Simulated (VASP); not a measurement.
# Pd (Fd-3m) in VASP: single point with PBEsol

Aim: the single point of Pd with PBEsol.

All numbers are computed with VASP 6.6.1; they aren't measurements. Logs are shortened: lines on timing, memory, paths and dates and some standing lists are left out, and cuts for length are marked.

### 1 The cell of the first run

It takes space group Fd-3m (No. 227, cubic). Conventional cell: a = 4.738 Å, b = 4.738 Å, c = 4.738 Å, α = 90.00°, β = 90.00°, γ = 90.00°. Within 2.7 Å of Pd (site symmetry -43m) lie 4 Pd at 2.05 Å.

This isn't the form of Pd at room conditions, which is fcc.

### 2 Single point, PBEsol

INCAR reads:

```
SYSTEM = Pd
PREC     = Accurate       ! precision mode
ENCUT    = 500            ! plane-wave cutoff, eV
EDIFF    = 1E-6           ! SCF threshold, eV
ISMEAR   = -1             ! smearing method
SIGMA    = 0.05           ! smearing width, eV
LREAL    = .FALSE.        ! projectors in reciprocal space
LASPH    = .TRUE.         ! aspherical terms in the spheres
NELM     = 120            ! most SCF steps
ALGO     = Normal         ! electronic algorithm
ISIF     = 2              ! what is computed and relaxed
LWAVE    = .FALSE.        ! write WAVECAR
LCHARG   = .FALSE.        ! write CHGCAR
GGA      = PS             ! functional
NBANDS   = 17             ! bands
GGA_COMPAT= .FALSE.
```

KPOINTS reads:

```
regular mesh
0
G
  14 14 14
  0 0 0
```

POSCAR reads:

```
Pd
1.0
    0.0000000000      2.3690007240      2.3690007240
    2.3690007240      0.0000000000      2.3690007240
    2.3690007240      2.3690007240      0.0000000000
Pd
2
Direct
   -0.1250000000     -0.1250000000     -0.1250000000
    0.1250000000      0.1250000000      0.1250000000
```

Potentials or basis: VASP PAW PBE potentials, release 64 (Pd).

The run is started by

```sh
$ cat potpaw_PBE.64/Pd/POTCAR > POTCAR
$ mpirun -np 1 vasp_std > vasp.out
```

OUTCAR:

```text
SYSTEM = Pd
   PREC = Accurate
   ENCUT = 500
   EDIFF = 1E-6
   ISMEAR = -1
   LREAL = .FALSE.
   LASPH = .TRUE.
   NELM = 120
   ISIF = 2
   GGA = PS

 ion  position               nearest neighbor table
   1  0.875  0.875  0.875-   2 2.05   2 2.05   2 2.05   2 2.05
   2  0.125  0.125  0.125-   1 2.05   1 2.05   1 2.05   1 2.05

  LATTYP: Found a face centered cubic cell.
 ALAT       =     4.7380014480

  Lattice vectors:

 A1 = (   0.0000000000,   2.3690007240,   2.3690007240)
 A2 = (   2.3690007240,   0.0000000000,   2.3690007240)
 A3 = (   2.3690007240,   2.3690007240,   0.0000000000)

Analysis of symmetry for initial positions (statically):
=====================================================================
 Subroutine PRICEL returns:
 Original cell was already a primitive cell.

 Routine SETGRP: Setting up the symmetry group for a
 face centered cubic supercell.

 Subroutine GETGRP returns: Found 48 space group operations
 (whereof 12 operations were pure point group operations)
 out of a pool of 48 trial point group operations.

The static configuration has the point symmetry D_3d.
 The point group associated with its full space group is O_h .

Analysis of symmetry for dynamics (positions and initial velocities):
=====================================================================
 Subroutine PRICEL returns:
 Original cell was already a primitive cell.

 Routine SETGRP: Setting up the symmetry group for a
 face centered cubic supercell.

 Subroutine GETGRP returns: Found 48 space group operations
 (whereof 12 operations were pure point group operations)
 out of a pool of 48 trial point group operations.

The dynamic configuration has the point symmetry D_3d.
 The point group associated with its full space group is O_h .

 Subroutine INISYM returns: Found 48 space group operations
 (whereof 12 operations are pure point group operations),
 and found     1 'primitive' translations

----------------------------------------------------------------------------------------

                                     Primitive cell

  volume of cell :      26.5904

  direct lattice vectors                    reciprocal lattice vectors
     0.000000000  2.369000724  2.369000724    -0.211059454  0.211059454  0.211059454
     2.369000724  0.000000000  2.369000724     0.211059454 -0.211059454  0.211059454
     2.369000724  2.369000724  0.000000000     0.211059454  0.211059454 -0.211059454

  length of vectors
     3.350272953  3.350272953  3.350272953     0.365565698  0.365565698  0.365565698
[... 80 lines left out ...]
   NELM   =    120;   NELMIN=  2; NELMDL= -5     # of ELM steps
   EDIFF  = 0.1E-05   stopping-criterion for ELM
   LREAL  =      F    real-space projection
   EDIFFG = 0.1E-04   stopping-criterion for IOM
   NSW    =      0    number of steps for IOM
   IBRION =     -1    ionic relax: 0-MD 1-quasi-New 2-CG
   NFREE  =      0    steps in history (QN), initial steepest desc. (CG)
   ISIF   =      2    stress and relaxation
   ISYM   =      2    0-nonsym 1-usesym 2-fastsym
   POTIM  = 0.5000    time-step for ionic-motion
   TEBEG  =    0.0;   TEEND  =   0.0 temperature during run
   PSTRESS=    0.0 pullay stress
   NELECT =      20.0000    total number of electrons
   NUPDOWN=      -1.0000    fix difference up-down
   EMIN   =  10.00;   EMAX   =-10.00  energy-range for DOS
   EFERMI =   0.00;   METHOD = LEGACY
   ISMEAR =    -1;   SIGMA  =   0.05  broadening in eV -4-tet -1-fermi 0-gaus
   EFERMI_NEDOS =   21; number of points for ismear=-14 and -15
   IALGO  =     38    algorithm
   IMIX   =      4    mixing-type and parameters
     AMIX     =   0.40;   BMIX     =  1.00
     AMIX_MAG =   1.60;   BMIX_MAG =  1.00
  volume/ion in A,a.u.               =      13.30        89.72
  Fermi-wavevector in a.u.,A,eV,Ry     =   1.488823  2.813467 30.158578  2.216593
  Thomas-Fermi vector in A             =   2.601809
   LORBIT       =      0    0 simple, 1 ext, 2 COOP (PROOUT), +10 PAW based schemes
   GGA     = PS    functional components
   LHFCALC =     F    Hartree Fock is set to
   AEXX    =    0.0000 exact exchange contribution
   IVDW    =     0    specifies the selected vdW correction
   LEPSILON=     F    determine dielectric tensor
   LRPA    =     F    only Hartree local field effects (RPA)
 non-spin polarized calculation
  energy-cutoff  :      500.00
  volume of cell :       26.59
 maximum number of plane-waves:       692
   NGX = 13   NGY = 13   NGZ = 13

 number of electron      19.9999990 magnetization

 Free energy of the ion-electron system (eV)
  ---------------------------------------------------
  ext. energy  EPLUGINS =         0.00000000
  ---------------------------------------------------
  free energy    TOTEN  =        -3.09385519 eV

  energy without entropy =       -3.06885884  energy(sigma->0) =       -3.08135701

 E-fermi :  12.8922     XC(G=0): -13.6883

 val. band max:       12.8704632288   @ k =  -0.3571   0.3571   0.0714
 cond. band min:      12.9002373161   @ k =   0.4286   0.1429   0.0000
 fundamental gap:      0.0297740874
 Fermi energy:        12.8922068178

 k-point     1 :       0.0000    0.0000    0.0000
  band No.  band energies     occupation
      1       4.1183      2.00000
      2       4.7865      2.00000
      3       4.7865      2.00000
      4       5.8342      2.00000
      5       5.8342      2.00000
      6       5.8342      2.00000
[... 457 lines left out ...]
      4       5.8226      2.00000
      5       6.3285      2.00000
      6       7.1389      2.00000
[... 9 lines left out ...]
     16      28.6071      0.00000
     17      30.5350      0.00000

 [... further k-points ...]

------------------------ aborting loop because EDIFF is reached ----------------------------------------

  FORCE on cell =-STRESS in cart. coord.  units (eV):
  Direction    XX          YY          ZZ          XY          YZ          ZX
  --------------------------------------------------------------------------------------
  -------------------------------------------------------------------------------------
  Total       28.5856299     28.5856299     28.5856299     -0.0000000      0.0000000     -0.0000000
  in kB     1722.3950680   1722.3950680   1722.3950680     -0.0000000      0.0000000     -0.0000000
  external PRESSURE =    1722.3950680 kB  Pullay stress =       0.0000000 kB

 VOLUME and BASIS-vectors are now :
 -----------------------------------------------------------------------------
  energy-cutoff  :      500.00
  volume of cell :       26.59
      direct lattice vectors                 reciprocal lattice vectors
     0.000000000  2.369000724  2.369000724    -0.211059454  0.211059454  0.211059454
     2.369000724  0.000000000  2.369000724     0.211059454 -0.211059454  0.211059454
     2.369000724  2.369000724  0.000000000     0.211059454  0.211059454 -0.211059454

 POSITION                                       TOTAL-FORCE (eV/Angst)
 -----------------------------------------------------------------------------------
      4.14575      4.14575      4.14575         0.000000      0.000000      0.000000
      0.59225      0.59225      0.59225        -0.000000     -0.000000     -0.000000
 -----------------------------------------------------------------------------------
    total drift:                                0.000000      0.000000      0.000000

  FREE ENERGIE OF THE ION-ELECTRON SYSTEM (eV)
  ---------------------------------------------------
  free  energy   TOTEN  =        -3.0938551850 eV

  energy  without entropy=       -3.0688588378  energy(sigma->0) =       -3.08135701
```

OSZICAR:

```text
N       E                     dE             d eps       ncg     rms          rms(c)
DAV:   1     0.119171942968E+03    0.11917E+03   -0.10355E+04  3544   0.114E+03
DAV:   2    -0.172629153492E+01   -0.12090E+03   -0.11556E+03  3769   0.265E+02
DAV:   3    -0.372159224908E+01   -0.19953E+01   -0.19887E+01  4310   0.379E+01
DAV:   4    -0.373632864682E+01   -0.14736E-01   -0.14735E-01  4276   0.306E+00
DAV:   5    -0.373657713923E+01   -0.24849E-03   -0.24849E-03  4373   0.409E-01    0.340E+01
DAV:   6    -0.326974681443E+01    0.46683E+00   -0.50418E-01  4062   0.629E+00    0.203E+01
DAV:   7    -0.309898411580E+01    0.17076E+00   -0.59717E-02  4622   0.190E+00    0.326E+00
DAV:   8    -0.309375707319E+01    0.52270E-02   -0.11670E-02  3917   0.970E-01    0.104E-01
DAV:   9    -0.309384123632E+01   -0.84163E-04   -0.25402E-04  4268   0.132E-01    0.715E-02
DAV:  10    -0.309385283826E+01   -0.11602E-04   -0.39323E-05  4718   0.565E-02    0.740E-03
DAV:  11    -0.309385523950E+01   -0.24012E-05   -0.66290E-07  2909   0.623E-03    0.244E-03
DAV:  12    -0.309385518505E+01    0.54453E-07   -0.13421E-07  1908   0.293E-03
   1 F= -.30938552E+01 E0= -.30813570E+01  d E =-.249963E-01
```

Run time: 27 s. Hardware: 1 thread of Intel Xeon 8259CL, shared host; peak memory 0.16 GiB.

What came out:

```yaml
Free_energy: -3.0939 eV
Pressure: 172.2 GPa
Band_gap_on_the_k_mesh: zero (bands 10 and 11 overlap by 0.95 eV)
```

Levels at points of the mesh, in eV from the Fermi level:
```tsv
k point	band 7	band 8	band 9	band 10	band 11	band 12	band 13	band 14
(0.00, 0.00, 0.00)	-3.19	-3.19	-3.19	-0.08	-0.08	13.88	14.27	14.27
(0.50, 0.00, 0.00)	-2.28	-2.28	-2.13	-0.70	-0.70	2.17	11.07	12.72
(0.50, 0.50, 0.00)	-3.69	-3.69	-0.32	-0.32	2.49	2.49	5.38	5.38
```

Caveat: the cell stands under pressure; the PAW data sets were made with another functional, which shifts forces and pressure a little.

The gap in the log of VASP goes by the Fermi energy; the results here count the filled bands.